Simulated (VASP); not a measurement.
A run of VASP 6.6.1 is set up as follows.

The input INCAR:

```
SYSTEM = SiSeS
ALGO     = Normal         ! electronic algorithm
DIPOL    = 0.5 0.5 0.500
EDIFF    = 1E-6           ! SCF threshold, eV
ENCUT    = 400            ! plane-wave cutoff, eV
GGA      = PE             ! functional
GGA_COMPAT= .False.      
IDIPOL   = 3            
ISIF     = 2              ! what is computed and relaxed
ISMEAR   = 0              ! smearing method
IVDW     = 12             ! dispersion correction
LASPH    = .True.         ! aspherical terms in the spheres
LCHARG   = .True.         ! write CHGCAR
LDIPOL   = .True.       
LELF     = .True.         ! ELF
LREAL    = .False.        ! projectors in reciprocal space
LVACPOTAV= .True.       
LVHAR    = .True.       
LWAVE    = .False.        ! write WAVECAR
NBANDS   = 15             ! bands
NELM     = 120            ! most SCF steps
NELMDL   = -8           
PREC     = Accurate       ! precision mode
SIGMA    = 0.05           ! smearing width, eV
```

KPOINTS

```
k-points
0
Gamma
  12 12 1
  0 0 0
```

File POSCAR:

```
SiSeS
1.0
    3.0619665600      0.0000000000      0.0000000000
   -1.5309832800      2.6517408300      0.0000000000
    0.0000000000      0.0000000000     19.5970409175
Si S Se
1 1 1
Direct
    0.0000000000      0.0000000000      0.5000000000
    0.3333333300      0.6666666700      0.5662610475
    0.6666666700      0.3333333300      0.4337389525
```

Potentials or basis: VASP PAW PBE potentials, release 64 (Si, S, Se).

Run with:

```sh
$ cat potpaw_PBE.64/Si/POTCAR potpaw_PBE.64/S/POTCAR potpaw_PBE.64/Se/POTCAR > POTCAR
$ mpirun -np 1 vasp_std > vasp.out
```

(1) Predict the largest force.

(2) What does it give for the band gap on the k mesh?

(3) Predict the dispersion energy per atom.

Answers

(1) 5.051 eV/Å.

(2) 0.72 eV (least direct gap 1.88 eV).

(3) -0.329 eV.

Cost: the PBE+D3(BJ) single point behind this (3 atoms in its input) took 45 s on one MPI rank of Intel Xeon Platinum 8375C (Ice Lake). The host was shared with other jobs.
